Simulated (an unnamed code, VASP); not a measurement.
# Two plane-wave programs on Sc3BN4

The input POSCAR:

```
Sc3BN4
1.0
    3.3877187469      0.0000000000      0.0000000000
   -1.6938593734      2.9338504957      0.0000000000
    0.0000000000      0.0000000000     10.0908472081
B Sc N
1 3 4
Direct
    0.3333333333      0.6666666667      0.0222224806
    0.3333333333      0.6666666667      0.4894999732
    0.6666666667      0.3333333333      0.2137455453
    0.6666666667      0.3333333333      0.7660777388
    0.3333333333      0.6666666667      0.1628560514
    0.3333333333      0.6666666667      0.6969516159
    0.6666666667      0.3333333333      0.4225837914
    0.6666666667      0.3333333333      0.9760628034
```

Contents of INCAR.step1:

```
ALGO = Normal
EDIFF = 1E-5
ENCUT = 520
GGA = PE
ISIF = 2
ISMEAR = 0
KPAR = 4
LASPH = T
LCHARG = F
LREAL = F
LWAVE = T
NBANDS = 38
NELM = 100
PREC = Accurate
SIGMA = 0.01
```

The input INCAR.step2:

```
ALGO = Normal
EDIFF = 1E-6
ENCUT = 520
GGA = PE
HFSCREEN = 0.2079
ISIF = 2
ISMEAR = 0
ISTART = 1
KPAR = 4
LASPH = T
LCHARG = F
LHFCALC = T
LREAL = F
LWAVE = F
NBANDS = 38
NELM = 100
PREC = Accurate
PRECFOCK = Fast
SIGMA = 0.01
```

Contents of KPOINTS:

```
k-points
0
Gamma
  6 6 2
```

Input for the unnamed code:

```yaml
crystal:
  lattice:
    - [3.3877187469, 0.0, 0.0]
    - [-1.6938593734, 2.9338504957, 0.0]
    - [0.0, 0.0, 10.0908472081]
  atoms:
    - { symbol: B, position: [0.3333333333, 0.6666666667, 0.0222224806] }
    - { symbol: Sc, position: [0.3333333333, 0.6666666667, 0.4894999732] }
    - { symbol: Sc, position: [0.6666666667, 0.3333333333, 0.2137455453] }
    - { symbol: Sc, position: [0.6666666667, 0.3333333333, 0.7660777388] }
    - { symbol: "N", position: [0.3333333333, 0.6666666667, 0.1628560514] }
    - { symbol: "N", position: [0.3333333333, 0.6666666667, 0.6969516159] }
    - { symbol: "N", position: [0.6666666667, 0.3333333333, 0.4225837914] }
    - { symbol: "N", position: [0.6666666667, 0.3333333333, 0.9760628034] }
kpoints:
  mp_grid: { grid: [6, 6, 2] }
  band_path:
    path:
      - [0.0, 0.0, 0.0]
      - [0.5, 0.0, 0.0]
      - [0.3333333333, 0.3333333333, 0.0]
      - [0.0, 0.0, 0.5]
      - [0.5, 0.0, 0.5]
      - [0.3333333333, 0.3333333333, 0.5]
    npoints: 1
hamiltonian:
  xc: hse06
scf:
  occupations: { method: fixed }
  n_extra_bands: 6
output:
  forces: true
  stress: true
  eigenvalues: true
```

Alike in both runs: task single point; functional HSE06; k mesh 6 × 6 × 2; no spin polarisation.

|  | VASP | unnamed code |
| --- | --- | --- |
| version | VASP 6.6.1 | unnamed code |
| potentials or method | VASP PAW PBE potentials, release 64 (B, Sc_sv, N) | plane waves, PAW |
| plane-wave cutoff (eV) | 520 | 420 |
| occupations | gaussian, width 0.01 eV | fixed |
| valence electrons in the cell | 56 | 56 |

VASP gave:

* gap on the k mesh at the Fermi level (eV): 2.85
* pressure (GPa): -0.3
* traceless stress, the component that is largest in VASP (GPa): 0.26
* rms of the force components (eV/Å): 0.019

Q: Estimate the unnamed code's values.

A: gap on the k mesh at the Fermi level (eV): 2.85; pressure (GPa): -1.3; traceless stress, the component that is largest in VASP (GPa): 0.21; rms of the force components (eV/Å): 0.022.

Atom by atom the forces differ by 0.016 eV/Å (rms over components). The unnamed code's warnings: stress exchange threshold loose, stress scf threshold loose.

Run times:

|  | unnamed code | VASP |
| --- | --- | --- |
| wall time | 37 s | not given |
| run on | 4 threads | 4 cores (one MPI rank each) |
| processor | AMD EPYC 9B45 (Zen 5) | AMD EPYC 9R45 (Zen 5) |
| launch command | `dft run input.yaml --threads 4 --pin off --max-ram 6451MiB --backend cpu --events-out ev --progress --plain --runs-dir out` | `mpirun -np 4 vasp_std > vasp.out` |

Each run was timed once on a host shared with other jobs, which can slow it. A time includes anything else that the run computed. The unnamed code was a development build. These times show the scale of the cost.
